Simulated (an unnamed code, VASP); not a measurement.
Two plane-wave programs on BaZrO3

```
Ba Zr O
1.0
     4.25517    0.00000    0.00000
     0.00000    4.25517    0.00000
     0.00000    0.00000    4.25517
Ba Zr O
1 1 3
Direct
  0.00000 0.00000 0.00000
  0.50000 0.50000 0.50000
  0.00000 0.50000 0.50000
  0.50000 0.50000 0.00000
  0.50000 0.00000 0.50000
```

Alike in both runs: task single point; functional PBE; k mesh 6 × 6 × 6; occupations gaussian, width 0.05 eV; non-collinear spin, spin-orbit coupling.

|  | VASP | unnamed code |
| --- | --- | --- |
| version | VASP 6.6.1 | unnamed code |
| potentials or method | VASP PAW PBE potentials, release 64 (Ba_sv, Zr_sv, O) | plane waves, PAW |
| plane-wave cutoff (eV) | 520 | 420 |
| valence electrons in the cell | 40 | 40 |

The unnamed code gave:

| Property | Result |
| --- | --- |
| pressure (GPa) | -2.8 |

Problem. What did VASP give for the same quantities?

Solution. Pressure (GPa): -2.0.

How long it took:

- unnamed code: 9.7 s of wall time on 4 threads of an Arm Neoverse N1, started by `dft run input.yaml --threads 4 --pin off --max-ram 7168MiB --backend cpu --events-out ev --progress --plain --runs-dir out`.

Each run was timed once on a host shared with other jobs, which can slow it. A run may also have computed things that aren't shown. The unnamed code was a development build.
